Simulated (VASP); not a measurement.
Write the native input for VASP 6.6.1 that does the following.

```yaml
Task: single point
Functional: LDA
Potentials_or_basis: VASP PAW LDA potentials, release 64 (Al)
Cutoff: 500 eV
k_mesh: 18 × 18 × 18
Occupations: gaussian, width 0.1 eV
Spin: no spin polarisation
Dipole_correction: no
Further_INCAR_settings: ALGO = Normal; EDIFF = 1e-06; NBANDS = 8
```

The structure of Al lies in POSCAR:

```
Al
1.0
    0.0000000000      1.9917798379      1.9917798379
    1.9917798379      0.0000000000      1.9917798379
    1.9917798379      1.9917798379      0.0000000000
Al
1
Direct
    0.0000000000      0.0000000000      0.0000000000
```

The input as run:

INCAR

```
ALGO = Normal
EDIFF = 1E-6
ENCUT = 500
GGA_COMPAT = False
ISIF = 2
ISMEAR = 0
LASPH = True
LCHARG = True
LELF = True
LREAL = False
LVHAR = True
LWAVE = False
NBANDS = 8
NELM = 120
PREC = Accurate
SIGMA = 0.1
```

KPOINTS

```
k-points
0
Gamma
  18 18 18
```

Potentials or basis: VASP PAW LDA potentials, release 64 (Al).

Command:

```sh
$ cat potpaw_LDA.64/Al/POTCAR > POTCAR
$ mpirun -np 1 vasp_std > vasp.out
```

Results of the run:

* Pressure: 0.1 GPa
* Band gap on the k mesh: zero (an odd number of electrons rules out a gap without spin polarisation)

It took 11 s on 1 thread of Intel Xeon 8481C, with other jobs on the host, peak memory 0.13 GiB.
